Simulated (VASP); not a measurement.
Write the native input for VASP 6.6.1 that does the following.

```
Task                   : relaxation of cell and atoms
Functional             : PBE
Potentials or basis    : VASP PAW PBE potentials, release 64 (Ti_sv, Co)
Cutoff                 : 600 eV
k mesh                 : 12 × 12 × 16
Occupations            : gaussian, width 0.1 eV
Spin                   : no spin polarisation
Dipole correction      : no
Further INCAR settings : ALGO = Fast; EDIFF = 1e-07; IBRION = 2; EDIFFG = -0.01; NSW = 100; ISIF = 3
```

The structure of TiCo2 lies in POSCAR:

```
TiCo2
1.0
    3.9549730174      0.0000000000      0.0000000000
   -1.9774865087      3.4251071044      0.0000000000
    0.0000000000      0.0000000000      2.7595582612
Ti Co
1 2
Direct
    0.0000000000      0.0000000000      0.0000000000
    0.3333333333      0.6666666667      0.5000000000
    0.6666666667      0.3333333333      0.5000000000
```

The cell was built from a structure type or drawn by symmetry, and may not be a known phase.

These files were run (other wordings do the same):

INCAR

```
SYSTEM = TiCo2
PREC = Accurate ; ENCUT = 600
EDIFF = 1E-7 ; ISMEAR = 0
SIGMA = 0.1 ; LREAL = .FALSE.
LASPH = .TRUE. ; NELM = 100
ALGO = Fast ; ISIF = 3
LWAVE = .FALSE. ; LCHARG = .FALSE.
GGA = PE ; IBRION = 2
NSW = 100 ; EDIFFG = -0.01
```

KPOINTS

```
Automatic mesh
0
G
  12 12 16
  0 0 0
```

Potentials or basis: VASP PAW PBE potentials, release 64 (Ti_sv, Co).

The run is started by

```bash
$ cat potpaw_PBE.64/Ti_sv/POTCAR potpaw_PBE.64/Co/POTCAR > POTCAR
$ mpirun -np 1 vasp_std > vasp.out
```

Results of the run:

* Relaxed volume: 12.49 Å³/atom
* Relaxed cell: a = 3.928 Å, b = 3.928 Å, c = 2.805 Å, α = 90.00°, β = 90.00°, γ = 120.00°
* Space group after relaxing (to 0.1 Å): P6/mmm (No. 191)
* Energy gained by relaxing: 1.7 meV/atom
* Ionic steps: 5
* Pressure after relaxing: -0.1 GPa
* Band gap on the k mesh: zero (bands 15 and 16 overlap by 0.71 eV)

Caveat: the run has no spin polarisation.

Wall time 9 min on 1 thread of Intel(R) Xeon(R) Platinum 8488C (Sapphire Rapids), on a shared host, peak memory 0.3 GiB.
